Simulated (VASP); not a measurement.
# W (Im-3m) in VASP: a series of runs

W is run at these levels: PBE; tasks: single point.

Program: VASP 6.6.1. These are calculated values, not measurements. Logs are shortened: lines on timing, memory, paths and dates and some standing lists are left out, and cuts for length are marked.

### 1 The cell of the first run

Symmetry: Im-3m, No. 229, cubic system. The conventional cell has a = 3.165 Å, b = 3.165 Å, c = 3.165 Å, α = 90.00°, β = 90.00°, γ = 90.00°. Within 3.6 Å of W (site symmetry m-3m) lie 14 W at 2.74 to 3.16 Å.

### 2 Single point, PBE

Contents of INCAR:

```
ALGO = Normal
EDIFF = 1E-6
ENCUT = 500
GGA = PE
GGA_COMPAT = False
ISIF = 2
ISMEAR = 0
LASPH = True
LCHARG = False
LREAL = False
LWAVE = False
NBANDS = 13
NELM = 120
PREC = Accurate
SIGMA = 0.1
```

Contents of KPOINTS:

```
k-points
0
Gamma
  6 6 6
```

Contents of POSCAR:

```
W
1.0
   -1.5824000000      1.5824000000      1.5824000000
    1.5824000000     -1.5824000000      1.5824000000
    1.5824000000      1.5824000000     -1.5824000000
W
1
Direct
    0.0000000000      0.0000000000      0.0000000000
```

Potentials or basis: VASP PAW PBE potentials, release 64 (W_sv).

Launch:

```
$ cat potpaw_PBE.64/W_sv/POTCAR > POTCAR
$ mpirun -np 1 vasp_std > vasp.out
```

OUTCAR:

```text
EDIFF = 1E-6
   ENCUT = 500
   GGA = PE
   ISIF = 2
   ISMEAR = 0
   LASPH = True
   LREAL = False
   NELM = 120
   PREC = Accurate

 ion  position               nearest neighbor table
   1  0.000  0.000  0.000-

  LATTYP: Found a body centered cubic cell.
 ALAT       =     3.1648000000

  Lattice vectors:

 A1 = (  -1.5824000000,   1.5824000000,   1.5824000000)
 A2 = (   1.5824000000,  -1.5824000000,   1.5824000000)
 A3 = (   1.5824000000,   1.5824000000,  -1.5824000000)

Analysis of symmetry for initial positions (statically):
=====================================================================
 Subroutine PRICEL returns:
 Original cell was already a primitive cell.

 Routine SETGRP: Setting up the symmetry group for a
 body centered cubic supercell.

 Subroutine GETGRP returns: Found 48 space group operations
 (whereof 48 operations were pure point group operations)
 out of a pool of 48 trial point group operations.

The static configuration has the point symmetry O_h .

Analysis of symmetry for dynamics (positions and initial velocities):
=====================================================================
 Subroutine PRICEL returns:
 Original cell was already a primitive cell.

 Routine SETGRP: Setting up the symmetry group for a
 body centered cubic supercell.

 Subroutine GETGRP returns: Found 48 space group operations
 (whereof 48 operations were pure point group operations)
 out of a pool of 48 trial point group operations.

The dynamic configuration has the point symmetry O_h .

 Subroutine INISYM returns: Found 48 space group operations
 (whereof 48 operations are pure point group operations),
 and found     1 'primitive' translations

----------------------------------------------------------------------------------------

                                     Primitive cell

  volume of cell :      15.8493

  direct lattice vectors                    reciprocal lattice vectors
    -1.582400000  1.582400000  1.582400000     0.000000000  0.315975733  0.315975733
     1.582400000 -1.582400000  1.582400000     0.315975733  0.000000000  0.315975733
     1.582400000  1.582400000 -1.582400000     0.315975733  0.315975733  0.000000000

  length of vectors
     2.740797198  2.740797198  2.740797198     0.446857167  0.446857167  0.446857167

  position of ions in fractional coordinates (direct lattice)
     0.000000000  0.000000000  0.000000000

  ion indices of the primitive-cell ions
   primitive index   ion index
                 1           1

----------------------------------------------------------------------------------------

 KPOINTS: k-points

Automatic generation of k-mesh.
 Grid dimensions read from file:
 generate k-points for:    6    6    6

 Generating k-lattice:

  Cartesian coordinates                     Fractional coordinates (reciprocal lattice)
     0.000000000  0.052662622  0.052662622     0.166666667  0.000000000  0.000000000
     0.052662622  0.000000000  0.052662622     0.000000000  0.166666667  0.000000000
     0.052662622  0.052662622  0.000000000     0.000000000  0.000000000  0.166666667

  Length of vectors
     0.074476195  0.074476195  0.074476195

  Shift w.r.t. Gamma in fractional coordinates (k-lattice)
     0.000000000  0.000000000  0.000000000

 Subroutine IBZKPT returns following result:
 ===========================================

 Found     16 irreducible k-points:

 Following reciprocal coordinates:
            Coordinates               Weight
  0.000000  0.000000  0.000000      1.000000
  0.166667  0.000000  0.000000     12.000000
  0.333333  0.000000  0.000000     12.000000
  0.500000  0.000000  0.000000      6.000000
  0.166667  0.166667  0.000000     24.000000
  0.333333  0.166667  0.000000     48.000000
[... 8 lines left out ...]
  0.500000  0.500000  0.333333     12.000000
  0.500000  0.500000  0.500000      1.000000
   k-points           NKPTS =     16   k-points in BZ     NKDIM =     16   number of bands    NBANDS=     13
   number of dos      NEDOS =    301   number of ions     NIONS =      1
   total plane-waves  NPLWV =   8000
   dimension x,y,z NGX =    20 NGY =   20 NGZ =   20
   dimension x,y,z NGXF=    40 NGYF=   40 NGZF=   40
   ions per type =               1
   NGX,Y,Z   is equivalent  to a cutoff of  12.13, 12.13, 12.13 a.u.
   NGXF,Y,Z  is equivalent  to a cutoff of  24.26, 24.26, 24.26 a.u.
 SYSTEM =  unknown system
   PREC   = accura    normal or accurate (medium, high low for compatibility)
   ISTART =      0    job   : 0-new  1-cont  2-samecut
   ICHARG =      2    charge: 1-file 2-atom 10-const
   ISPIN  =      1    spin polarized calculation?
   LNONCOLLINEAR =      F non collinear calculations
   LSORBIT =      F    spin-orbit coupling
   LASPH  =      T    aspherical Exc in radial PAW
   ENCUT  =  500.0 eV  36.75 Ry    6.06 a.u.   5.00  5.00  5.00*2*pi/ulx,y,z
   NELM   =    120;   NELMIN=  2; NELMDL= -5     # of ELM steps
   EDIFF  = 0.1E-05   stopping-criterion for ELM
   LREAL  =      F    real-space projection
   EDIFFG = 0.1E-04   stopping-criterion for IOM
   NSW    =      0    number of steps for IOM
   IBRION =     -1    ionic relax: 0-MD 1-quasi-New 2-CG
   NFREE  =      0    steps in history (QN), initial steepest desc. (CG)
   ISIF   =      2    stress and relaxation
   ISYM   =      2    0-nonsym 1-usesym 2-fastsym
   POTIM  = 0.5000    time-step for ionic-motion
   TEBEG  =    0.0;   TEEND  =   0.0 temperature during run
   PSTRESS=    0.0 pullay stress
   NELECT =      14.0000    total number of electrons
   NUPDOWN=      -1.0000    fix difference up-down
   EMIN   =  10.00;   EMAX   =-10.00  energy-range for DOS
   EFERMI =   0.00;   METHOD = LEGACY
   ISMEAR =     0;   SIGMA  =   0.10  broadening in eV -4-tet -1-fermi 0-gaus
   EFERMI_NEDOS =   21; number of points for ismear=-14 and -15
   IALGO  =     38    algorithm
   IMIX   =      4    mixing-type and parameters
     AMIX     =   0.40;   BMIX     =  1.00
     AMIX_MAG =   1.60;   BMIX_MAG =  1.00
  volume/ion in A,a.u.               =      15.85       106.96
  Fermi-wavevector in a.u.,A,eV,Ry     =   1.570777  2.968338 33.570210  2.467341
  Thomas-Fermi vector in A             =   2.672460
   LORBIT       =      0    0 simple, 1 ext, 2 COOP (PROOUT), +10 PAW based schemes
   GGA     = PE    functional components
   LHFCALC =     F    Hartree Fock is set to
   AEXX    =    0.0000 exact exchange contribution
   IVDW    =     0    specifies the selected vdW correction
   LEPSILON=     F    determine dielectric tensor
   LRPA    =     F    only Hartree local field effects (RPA)
 non-spin polarized calculation
 Gauss-broadening in eV      SIGMA  =   0.10
  energy-cutoff  :      500.00
  volume of cell :       15.85
 maximum number of plane-waves:       418
   NGX =  9   NGY =  9   NGZ =  9

 number of electron      14.0000004 magnetization

 Free energy of the ion-electron system (eV)
  ---------------------------------------------------
  ext. energy  EPLUGINS =         0.00000000
  ---------------------------------------------------
  free energy    TOTEN  =       -12.99754223 eV

  energy without entropy =      -12.99643889  energy(sigma->0) =      -12.99699056

 E-fermi :  11.6493     XC(G=0): -13.6340

 val. band max:       11.5137873100   @ k =   0.1667   0.0000   0.0000
 cond. band min:      11.7944509481   @ k =   0.5000   0.5000   0.1667
 fundamental gap:      0.2806636381
 Fermi energy:        11.6493088958

 k-point     1 :       0.0000    0.0000    0.0000
  band No.  band energies     occupation
      1     -62.6841      2.00000
      2     -26.2508      2.00000
      3     -26.2508      2.00000
      4     -26.2508      2.00000
      5       1.8053      2.00000
      6      10.2410      2.00000
      7      10.2410      2.00000
      8      10.2410      2.00000
      9      13.7293      0.00000
     10      13.7293      0.00000
     11      25.9594      0.00000
     12      25.9594      0.00000
     13      25.9594      0.00000

 k-point     2 :       0.1667    0.0000    0.0000
  band No.  band energies     occupation
      1     -62.6508      2.00000
      2     -26.5941      2.00000
      3     -26.3589      2.00000
      4     -26.2526      2.00000
      5       3.0518      2.00000
      6       9.5322      2.00000
      7       9.9288      2.00000
      8      11.5138      1.94471
      9      13.0286      0.00000
     10      13.7754      0.00000
     11      26.7049      0.00000
     12      28.1277      0.00000
     13      28.3085      0.00000

 k-point     3 :       0.3333    0.0000    0.0000
  band No.  band energies     occupation
      1     -62.5835      2.00000
      2     -27.2385      2.00000
      3     -26.5690      2.00000
      4     -26.2564      2.00000
      5       5.0330      2.00000
      6       8.3819      2.00000
      7       9.9779      2.00000
      8      13.4768      0.00000
      9      14.1805      0.00000
     10      14.8810      0.00000
     11      24.7251      0.00000
     12      25.6810      0.00000
     13      32.6021      0.00000
[... 177 lines left out ...]
 k-point    15 :       0.5000    0.5000    0.3333
  band No.  band energies     occupation
      1     -62.4746      2.00000
      2     -27.2545      2.00000
      3     -27.0380      2.00000
      4     -26.9413      2.00000
      5       6.2924      2.00000
      6       6.6022      2.00000
      7      12.8121      0.00000
      8      12.9933      0.00000
      9      16.8789      0.00000
     10      19.4117      0.00000
     11      21.1025      0.00000
     12      23.3850      0.00000
     13      30.9903      0.00000

 k-point    16 :       0.5000    0.5000    0.5000
  band No.  band energies     occupation
      1     -62.4495      2.00000
      2     -27.1551      2.00000
      3     -27.1551      2.00000
      4     -27.1551      2.00000
      5       5.6165      2.00000
      6       5.6165      2.00000
      7      16.6477      0.00000
      8      16.6477      0.00000
      9      16.6477      0.00000
     10      19.6974      0.00000
     11      19.6974      0.00000
     12      19.6974      0.00000
     13      27.6469      0.00000

------------------------ aborting loop because EDIFF is reached ----------------------------------------

  FORCE on cell =-STRESS in cart. coord.  units (eV):
  Direction    XX          YY          ZZ          XY          YZ          ZX
  --------------------------------------------------------------------------------------
  -------------------------------------------------------------------------------------
  Total        0.4223015      0.4223015      0.4223015     -0.0000000     -0.0000000      0.0000000
  in kB       42.6898315     42.6898315     42.6898315     -0.0000000     -0.0000000      0.0000000
  external PRESSURE =      42.6898315 kB  Pullay stress =       0.0000000 kB

 VOLUME and BASIS-vectors are now :
 -----------------------------------------------------------------------------
  energy-cutoff  :      500.00
  volume of cell :       15.85
      direct lattice vectors                 reciprocal lattice vectors
    -1.582400000  1.582400000  1.582400000     0.000000000  0.315975733  0.315975733
     1.582400000 -1.582400000  1.582400000     0.315975733  0.000000000  0.315975733
     1.582400000  1.582400000 -1.582400000     0.315975733  0.315975733  0.000000000

 POSITION                                       TOTAL-FORCE (eV/Angst)
 -----------------------------------------------------------------------------------
      0.00000      0.00000      0.00000        -0.000000      0.000000     -0.000000
 -----------------------------------------------------------------------------------
    total drift:                                0.000000     -0.000000      0.000000

  FREE ENERGIE OF THE ION-ELECTRON SYSTEM (eV)
  ---------------------------------------------------
  free  energy   TOTEN  =       -12.9975422318 eV

  energy  without entropy=      -12.9964388858  energy(sigma->0) =      -12.99699056
```

It took 4.1 s on 1 thread of Intel Xeon 8481C, shared host; peak memory 0.12 GiB.

Results:

```yaml
Free_energy: -12.9975 eV
Pressure: 4.3 GPa
Band_gap_on_the_k_mesh: zero (bands 7 and 8 overlap by 6.41 eV)
```

Caveat: the k points lie up to 0.47 Å⁻¹ apart, too coarse for converged energies and pressures of a metal; spin-orbit coupling is left out, which moves the levels of the heavy elements.

### 3 Single point, PBE

Contents of INCAR:

```
SYSTEM = W
PREC     = Accurate       ! precision mode
ENCUT    = 500            ! plane-wave cutoff, eV
EDIFF    = 1E-6           ! SCF threshold, eV
ISMEAR   = 0              ! smearing method
SIGMA    = 0.1            ! smearing width, eV
LREAL    = .FALSE.        ! projectors in reciprocal space
LASPH    = .TRUE.         ! aspherical terms in the spheres
NELM     = 120            ! most SCF steps
ALGO     = Normal         ! electronic algorithm
ISIF     = 2              ! what is computed and relaxed
LWAVE    = .FALSE.        ! write WAVECAR
LCHARG   = .FALSE.        ! write CHGCAR
GGA      = PE             ! functional
NBANDS   = 13             ! bands
GGA_COMPAT= .FALSE.
```

Contents of KPOINTS:

```
regular mesh
0
G
  8 8 8
  0 0 0
```

POSCAR is that of step 2.

Potentials or basis: VASP PAW PBE potentials, release 64 (W_sv).

Launch:

```
$ cat potpaw_PBE.64/W_sv/POTCAR > POTCAR
$ mpirun -np 1 vasp_std > vasp.out
```

Run time: 5.7 s. Hardware: 1 thread of Intel Xeon 8481C, shared host; peak memory 0.12 GiB.

The run converged. Its results:

| Item | Value |
| --- | --- |
| Free energy | -12.9492 eV |
| Pressure | 6.6 GPa |
| Band gap on the k mesh | zero (bands 7 and 8 overlap by 6.40 eV) |

Levels at points of the mesh, in eV from the Fermi level:
```
           k point  band 4  band 5  band 6  band 7  band 8  band 9  band 10  band 11
(0.00, 0.00, 0.00)  -37.52   -9.42   -1.01   -1.01   -1.01    2.48     2.48    14.74
(0.50, 0.00, 0.00)  -37.53   -6.06   -3.35    0.90    2.38    3.36     6.37    11.31
(0.50, 0.50, 0.50)  -38.43   -5.62   -5.62    5.39    5.39    5.39     8.47     8.47
```

Caveat: the cell stands under pressure; spin-orbit coupling is left out, which moves the levels of the heavy elements.

### 4 Single point, PBE

Contents of INCAR:

```
PREC = Accurate
ENCUT = 500
EDIFF = 1E-6
ISMEAR = 0
SIGMA = 0.1
LREAL = F
LASPH = T
NELM = 120
ALGO = Normal
ISIF = 2
LWAVE = F
LCHARG = T
GGA = PE
LELF = T
LVHAR = T
NBANDS = 13
GGA_COMPAT = F
```

Contents of KPOINTS:

```
Automatic mesh
0
Gamma
  8 8 8
```

POSCAR is that of step 3.

Launch:

```
$ cat potpaw_PBE.64/W_sv/POTCAR > POTCAR
$ mpirun -np 1 vasp_std > vasp.out
```

Wall time 5.6 s (1 thread of Intel Xeon (Emerald Rapids), shared host); peak memory 0.13 GiB.

The run converged. Its results:

- Free energy: -12.9492 eV
- Pressure: 6.6 GPa
- Band gap on the k mesh: zero (bands 7 and 8 overlap by 6.40 eV)

Levels at points of the mesh, in eV from the Fermi level:
| k point | band 5 | band 6 | band 7 | band 8 | band 9 | band 10 |
| --- | --- | --- | --- | --- | --- | --- |
| (0.00, 0.00, 0.00) | -9.42 | -1.01 | -1.01 | -1.01 | 2.48 | 2.48 |
| (0.50, 0.00, 0.00) | -6.06 | -3.35 | 0.90 | 2.38 | 3.36 | 6.37 |
| (0.50, 0.50, 0.50) | -5.62 | -5.62 | 5.39 | 5.39 | 5.39 | 8.47 |

Caveat: the cell stands under pressure; spin-orbit coupling is left out, which moves the levels of the heavy elements.

The gap in the log of VASP goes by the Fermi energy; the results here count the filled bands.